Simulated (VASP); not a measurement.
Input of a VASP 6.6.1 run:

INCAR

```
PREC = Accurate
ENCUT = 400
EDIFF = 1E-6
ISMEAR = 0
SIGMA = 0.05
LREAL = F
LASPH = T
NELM = 120
ALGO = Normal
ISIF = 2
LWAVE = F
LCHARG = F
LDIPOL = T
IDIPOL = 3
DIPOL = 0.5 0.5 0.389
GGA = PE
IVDW = 12
NBANDS = 33
GGA_COMPAT = F
NELMDL = -8
```

The input KPOINTS:

```
regular mesh
0
Gamma
  9 9 1
```

POSCAR

```
ZrS2
1.0
    3.5417231155      0.0000000000      0.0000000000
   -1.7708615578      3.0672221911      0.0000000000
    0.0000000000      0.0000000000     23.8028223139
Zr S
2 4
Direct
    0.0000000000      0.0000000000      0.2552514781
    1.3333333333      0.6666666667      0.5225059689
    0.3333333333      0.6666666667      0.3214497447
    0.3333333333      0.6666666667      0.1890532114
    1.0000000000      0.0000000000      0.5887042355
    1.0000000000      0.0000000000      0.4563077022
```

Potentials or basis: VASP PAW PBE potentials, release 64 (Zr_sv, S).

Launch:

```bash
$ cat potpaw_PBE.64/Zr_sv/POTCAR potpaw_PBE.64/S/POTCAR > POTCAR
$ mpirun -np 1 vasp_std > vasp.out
```

Q: Estimate the band gap on the k mesh.

A: 0.76 eV (least direct gap 1.13 eV).

Q: Estimate the largest force.

A: 0.047 eV/Å.

Q: What does it give for the dispersion energy per atom?

A: -0.296 eV.

Forces in eV/Å, atoms in the order of the input:
```
Zr   0.000  0.000  0.047
Zr   0.000  0.000 -0.047
S    0.000  0.000  0.029
S    0.000  0.000  0.013
S    0.000  0.000 -0.013
S    0.000  0.000 -0.029
```

Caveat: the cell differs from its parent crystal (layers slid over each other); semilocal functionals underestimate gaps, and a narrow one can read as zero.

Timing: the PBE+D3(BJ) single point behind this (6 atoms in its input) took 4.3 min of wall time on one MPI rank of Intel Xeon 8481C. The host was shared with other jobs.
